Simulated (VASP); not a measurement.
Write the native input for VASP 6.6.1 that does the following.

| Property | Result |
| --- | --- |
| Task | single point |
| Functional | PBEsol |
| Potentials or basis | VASP PAW PBE potentials, release 64 (Ta_pv, N) |
| Cutoff | 520 eV |
| k mesh | 20 × 20 × 20 |
| Occupations | gaussian, width 0.15 eV |
| Spin | no spin polarisation |
| Dipole correction | no |
| Further INCAR settings | ALGO = Normal; EDIFF = 1e-06; NBANDS = 15 |

The structure of TaN lies in POSCAR:

```
TaN
1.0
    0.0868706040      2.1717650992      2.1717650992
    2.1717650992      0.0868706040      2.1717650992
    2.1717650992      2.1717650992      0.0868706040
Ta N
1 1
Direct
    0.5000000000      0.5000000000      0.5000000000
    0.0000000000      0.0000000000      0.0000000000
```

These files were run (other wordings do the same):

INCAR

```
PREC = Accurate ; ENCUT = 520
EDIFF = 1E-6 ; ISMEAR = 0
SIGMA = 0.15 ; LREAL = False
LASPH = True ; NELM = 80
ALGO = Normal ; ISIF = 2
LWAVE = False ; LCHARG = False
GGA = PS ; NBANDS = 15
```

KPOINTS

```
Automatic mesh
0
Gamma
  20 20 20
```

Potentials or basis: VASP PAW PBE potentials, release 64 (Ta_pv, N).

The run is started by

```sh
$ cat potpaw_PBE.64/Ta_pv/POTCAR potpaw_PBE.64/N/POTCAR > POTCAR
$ mpirun -np 1 vasp_std > vasp.out
```

Results of the run:

```json
{
  "Pressure": "37.8 GPa",
  "Band gap on the k mesh": "zero (bands 8 and 9 overlap by 3.97 eV)"
}
```

Caveat: the cell stands under pressure; the PAW data sets were made with another functional, which shifts forces and pressure a little; spin-orbit coupling is left out, which moves the levels of the heavy elements.

Run time: 71 s on 1 thread of Intel(R) Xeon(R) 6975P-C (Granite Rapids) (shared host), peak memory 0.33 GiB.
